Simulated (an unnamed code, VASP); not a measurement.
## Two plane-wave programs on BRu4

```
B Ru
1.0
     5.18115    0.00000    0.00000
     0.00000    5.18115    0.00000
     0.00000    0.00000    5.18115
B Ru
2 8
Direct
  0.00000 0.00000 0.00000
  0.50000 0.50000 0.50000
  0.25038 0.25038 0.25038
  0.74962 0.74962 0.25038
  0.74962 0.25038 0.74962
  0.25038 0.74962 0.74962
  0.25038 0.25038 0.74962
  0.74962 0.74962 0.74962
  0.25038 0.74962 0.25038
  0.74962 0.25038 0.25038
```

Alike in both runs: functional PBE; k mesh 4 × 4 × 4; occupations gaussian, width 0.1 eV; no spin polarisation.

The unnamed code relaxed the structure, and its values are those at the end. VASP's run is a single point on that final structure, the one shown.

```csv
,VASP,unnamed code
version,VASP 6.6.1,unnamed code
potentials or method,"VASP PAW PBE potentials, release 64 (B, Ru_pv)","scalar-relativistic, plane waves, PAW"
plane-wave cutoff (eV),520,420
valence electrons in the cell,118,134
```

|  | VASP | unnamed code | unnamed code less VASP |
| --- | --- | --- | --- |
| gap on the k mesh at the Fermi level (eV) | none | none | - |
| pressure (GPa) | -0.4 | -0.4 | +0.03 |

A gap of «none» marks a metal or a gap that the smearing closes. VASP's potentials hold 118 valence electrons a cell and the unnamed code's 134, so a difference there can come from the potentials and not from the codes.

How long it took:

- unnamed code: 65 s of wall time on 1 thread of an Intel Xeon at 2.7 GHz, started by `dft run input.yaml --threads 1 --pin off --max-ram 2560MiB --backend cpu --events-out ev --progress --plain --runs-dir out`.

Each time is that of a single run on a host shared with other jobs, which can slow it. The unnamed code's time covers its whole relaxation, of 7 steps. The unnamed code was a development build.
